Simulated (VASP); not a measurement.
The system is Si.

```
CELL_PARAMETERS angstrom
0.00000 2.72185 2.72185
2.72185 0.00000 2.72185
2.72185 2.72185 0.00000
ATOMIC_POSITIONS crystal
Si 0.00000 0.00000 0.00000
Si 0.25000 0.25000 0.25000
```

```yaml
Program: VASP 6.6.1
Task: relaxation of cell and atoms
Functional: LDA
Potentials_or_basis: VASP PAW LDA potentials, release 64 (Si)
Cutoff: 500 eV
k_mesh: 8 × 8 × 8
Occupations: gaussian, width 0.02 eV
Spin: no spin polarisation
```

At the start: pressure -2.1 GPa; volume 20.16 Å³/atom.

Question: Where does the relaxation end?

Answer: Over 3 steps the energy falls by 3.0 meV/atom and the volume is 19.72 Å³/atom (-2.2 %); space group Fd-3m (No. 227, to 0.1 Å) before and after.

The path:
```tsv
step	energy change (eV)	largest force (eV/Å)	pressure (GPa)	volume (Å³)
1	0.0000	0.0000	-2.08	40.33
2	-0.0030	0.0000	1.56	38.82
3	-0.0060	0.0000	0.00	39.43
```

Final structure:
```yaml
crystal:
  lattice:
    - [0.00000, 2.70150, 2.70150]
    - [2.70150, 0.00000, 2.70150]
    - [2.70150, 2.70150, 0.00000]
  atoms:
    - { symbol: Si, position: [0.00000, 0.00000, 0.00000] }
    - { symbol: Si, position: [0.25000, 0.25000, 0.25000] }
```

Time and hardware: the LDA cell relaxation behind this (2 atoms in its input) needed 22 s on one MPI rank of Intel Xeon (Emerald Rapids). The command was `mpirun -np 1 vasp_std > vasp.out`. The host was shared, so the time is rough.
